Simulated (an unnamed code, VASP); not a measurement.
## MgSe in VASP and in the unnamed code

```xyz
2
Lattice="0.0000 2.7337 2.7337 2.7337 0.0000 2.7337 2.7337 2.7337 0.0000" Properties=species:S:1:pos:R:3 pbc="T T T"
Mg    0.0000    0.0000    0.0000
Se    2.7337    2.9337    2.7337
```

Alike in both runs: task single point; functional PBEsol; k mesh 4 × 4 × 4; occupations gaussian, width 0.1 eV; no spin polarisation.

|  | VASP | unnamed code |
| --- | --- | --- |
| version | VASP 6.6.1 | unnamed code |
| potentials or method | VASP PAW PBE potentials, release 64 (Mg, Se), cutoff 600 eV | scalar-relativistic, plane waves, PAW |
| valence electrons in the cell | 8 | 26 |

The unnamed code gave:

```
gap on the k mesh at the Fermi level (eV)                     : 1.74
least direct gap on the mesh (eV)                             : 2.42
pressure (GPa)                                                : 0.8
traceless stress, the component that is largest in VASP (GPa) : 2.55
rms of the force components (eV/Å)                            : 0.322
```

Problem. What did VASP give for the same quantities?

Solution. gap on the k mesh at the Fermi level (eV): 1.73; least direct gap on the mesh (eV): 2.42; pressure (GPa): 0.8; traceless stress, the component that is largest in VASP (GPa): 2.56; rms of the force components (eV/Å): 0.325.

VASP's potentials were made for PBE, not for PBEsol. Atom by atom the forces differ by 0.002 eV/Å (rms over components). VASP's potentials hold 8 valence electrons a cell and the unnamed code's 26, so a difference there can come from the potentials and not from the codes.

The k mesh is coarse, so the values compare programs but aren't converged.

Cost of the runs:

|  | VASP | unnamed code |
| --- | --- | --- |
| wall time | not given | 2.6 s |
| run on | 1 core | 1 thread |
| processor | Intel Xeon Platinum 8375C (Ice Lake) | not recorded |
| launch command | `mpirun -np 1 vasp_std > vasp.out` | `dft run input.yaml --threads 1 --pin off --max-ram 1331MiB --backend cpu --events-out ev --progress --plain --runs-dir out` |

Each time is that of a single run on a host shared with other jobs, which can slow it. A run may also have computed things that aren't shown. The unnamed code was a development build.
